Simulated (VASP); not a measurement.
**BaTiO3: single point with PBEsol**

The system is BaTiO3.

```
Ba Ti O
1.0
    -3.98708   -0.00446   -0.00436
    -0.00479   -0.00489   -3.98985
    -0.00929   -7.97909   -0.00925
Ba Ti O
2 2 6
Cartesian
  0.0147 -3.9695 -3.9694
  0.0193 0.0201 -3.9648
  -1.9307 -1.9300 -1.9298
  -1.9353 -5.9196 -1.9345
  -2.0183 -2.0198 -0.0529
  -2.0229 -6.0094 -0.0576
  -2.0230 -4.0425 -2.0246
  -2.0184 -0.0530 -2.0200
  -4.0387 -2.0249 -2.0249
  -0.0563 -6.0100 -2.0251
```

* Program: VASP 6.6.1
* Task: single point
* Functional: PBEsol
* Potentials or basis: VASP PAW PBE potentials, release 64 (Ba_sv, Ti_sv, O)
* Cutoff: 520 eV
* k mesh: 7 × 7 × 4
* Occupations: fermi-dirac, width 0.05 eV
* Spin: no spin polarisation

| Property | Result |
| --- | --- |
| Pressure | 2.0 GPa |
| Largest force | 0.056 eV/Å |
| Band gap on the k mesh | 2.29 eV |

Forces on the atoms (eV/Å):
```
Ba  -0.021 -0.022 -0.022
Ba  -0.021 -0.022 -0.022
Ti  -0.032 -0.033 -0.033
Ti  -0.032 -0.033 -0.033
O    0.009  0.010  0.035
O    0.009  0.010  0.035
O    0.009  0.035  0.010
O    0.009  0.035  0.010
O    0.034  0.010  0.010
O    0.034  0.010  0.010
```

Levels at points of the mesh, in eV from the valence-band top:
```
           k point  band 38  band 39  band 40  band 41  band 42  band 43
(0.00, 0.00, 0.00)    -0.44    -0.31    -0.31     2.29     2.30     2.44
(0.00, 0.00, 0.50)    -0.61    -0.56    -0.56     2.40     2.40     3.06
```

Wall time 7.7 min on 2 MPI ranks on Intel(R) Xeon(R) Platinum 8259CL CPU @ 2.50GHz (Skylake/Cascade Lake), with other jobs on the host, peak memory 0.58 GiB a rank.

Caveat: the PAW data sets were made with another functional, which shifts forces and pressure a little; spin-orbit coupling is left out, which moves the levels of the heavy elements. A hybrid or GW would open this gap; PBEsol tends to underestimate it.
